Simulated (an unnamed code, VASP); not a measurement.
## Two plane-wave programs on C

```
C
1.0
     2.46698    0.00000    0.00000
    -1.23349    2.13646    0.00000
     0.00000    0.00000   12.07785
C
4
Direct
  0.00000 0.00000 0.25000
  0.00000 0.00000 0.75000
  0.33333 0.66667 0.25000
  0.66667 0.33333 0.75000
```

Alike in both runs: functional PBE; k mesh 12 × 12 × 2; occupations gaussian, width 0.1 eV; no spin polarisation.

The unnamed code relaxed the structure, and its values are those at the end. VASP's run is a single point on that final structure, the one shown.

|  | VASP | unnamed code |
| --- | --- | --- |
| version | VASP 6.6.1 | unnamed code |
| potentials or method | VASP PAW PBE potentials, release 64 (C) | scalar-relativistic, plane waves, PAW |
| plane-wave cutoff (eV) | 520 | 420 |
| valence electrons in the cell | 16 | 16 |

VASP gave:

- gap on the k mesh at the Fermi level (eV): none
- pressure (GPa): 0.2

Problem. Estimate the unnamed code's values.

Solution. gap on the k mesh at the Fermi level (eV): none; pressure (GPa): -0.1.

A gap of «none» marks a metal or a gap that the smearing closes. With one functional, cell and mesh, what is left measures potentials, basis and numerics.

Cost of the runs:

|  | unnamed code | VASP |
| --- | --- | --- |
| wall time | 3.2 s | not given |
| run on | 1 thread | 1 core |
| processor | Intel Xeon at 2.7 GHz | AMD EPYC 7R13 |
| launch command | `dft run input.yaml --threads 1 --pin off --max-ram 2560MiB --backend cpu --events-out ev --progress --plain --runs-dir out` | `mpirun -np 1 vasp_std > vasp.out` |

Each run was timed once on a shared host, so it is rough. The unnamed code's time covers its whole relaxation, of 2 steps. The unnamed code was a development build. These times show the scale of the cost.
